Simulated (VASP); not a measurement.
As, 2 atoms in the cell. Symmetry: Fd-3m, No. 227, cubic system. The conventional cell has a = 6.003 Å, b = 6.003 Å, c = 6.003 Å, α = 90.00°, β = 90.00°, γ = 90.00°. As (site symmetry -43m) has 4 As at 2.60 Å within 3.4 Å. This isn't the form of As at room conditions, which is rhombohedral.

* Program: VASP 6.6.1
* Task: single point
* Functional: PBEsol
* Potentials or basis: VASP PAW PBE potentials, release 64 (As)
* Cutoff: 500 eV
* k mesh: 11 × 11 × 11
* Occupations: fermi-dirac, width 0.08 eV
* Spin: no spin polarisation
* Dipole correction: no
* Further INCAR settings: ALGO = Normal; EDIFF = 1e-06; NBANDS = 12

Potentials or basis: VASP PAW PBE potentials, release 64 (As).

Command:

```sh
$ cat potpaw_PBE.64/As/POTCAR > POTCAR
$ mpirun -np 1 vasp_std > vasp.out
```

Hardware: 1 thread of Intel Xeon 8481C, with other jobs on the host.

**Question.** Estimate the wall time of this run.

**Answer.** It took 17 s on 1 thread of Intel Xeon 8481C (shared host), peak memory 0.18 GiB. Counts: scf iterations 11, k points 56.
